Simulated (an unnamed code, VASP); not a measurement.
**Two plane-wave programs on AgBr**

File INCAR:

```
  PREC = Accurate
  ENCUT = 500
  EDIFF = 1E-6
  ISMEAR = 0
  SIGMA = 0.01
  LREAL = False
  LASPH = True
  NELM = 120
  ALGO = Normal
  ISIF = 2
  LWAVE = False
  LCHARG = True
  LELF = True
  LVHAR = True
  NBANDS = 16
  GGA_COMPAT = False
```

KPOINTS

```
regular mesh
0
Gamma
  6 6 6
```

File POSCAR:

```
AgBr
1.0
    0.0000000000      2.8927333262      2.8927333262
    2.8927333262      0.0000000000      2.8927333262
    2.8927333262      2.8927333262      0.0000000000
Ag Br
1 1
Direct
    0.0000000000      0.0000000000      0.0000000000
    0.5000000000      0.5000000000      0.5000000000
```

Input for the unnamed code:

```yaml
crystal:
  lattice:
    - [0.0, 2.8927333262, 2.8927333262]
    - [2.8927333262, 0.0, 2.8927333262]
    - [2.8927333262, 2.8927333262, 0.0]
  atoms:
    - { symbol: Ag, position: [0.0, 0.0, 0.0] }
    - { symbol: Br, position: [0.5, 0.5, 0.5] }
kpoints:
  mp_grid: { grid: [6, 6, 6] }
hamiltonian:
  xc: lda
scf:
  occupations: { method: fixed }
  n_extra_bands: 4
output:
  forces: true
  stress: true
  eigenvalues: true
```

Alike in both runs: task single point; functional LDA; k mesh 6 × 6 × 6; no spin polarisation.

|  | VASP | unnamed code |
| --- | --- | --- |
| version | VASP 6.6.1 | unnamed code |
| potentials or method | VASP PAW LDA potentials, release 64 (Ag, Br) | plane waves |
| plane-wave cutoff (eV) | 500 | 420 |
| occupations | gaussian, width 0.01 eV | fixed |
| valence electrons in the cell | 18 | 26 |

VASP gave:

| Item | Value |
| --- | --- |
| gap on the k mesh at the Fermi level (eV) | 0.41 |
| pressure (GPa) | -5.0 |

Q: Which values does the unnamed code return?

A: gap on the k mesh at the Fermi level (eV): 0.38; pressure (GPa): -5.1.

LDA's correlation is that of Perdew and Zunger in VASP and of Perdew and Wang (1992) in the unnamed code. VASP's potentials hold 18 valence electrons a cell and the unnamed code's 26, so a difference there can come from the potentials and not from the codes.

Cost of the runs:

|  | unnamed code | VASP |
| --- | --- | --- |
| wall time | 3.2 s | not given |
| run on | 4 threads | 1 core |
| processor | not recorded | Intel Xeon Platinum 8375C (Ice Lake) |
| launch command | `dft run input.yaml --threads 4 --pin off --max-ram 3686MiB --backend cpu --events-out ev --progress --plain --runs-dir out` | `mpirun -np 1 vasp_std > vasp.out` |

Each run was timed once on a shared host, so it is rough. A run may also have computed things that aren't shown. The unnamed code was a development build. These times show the scale of the cost.
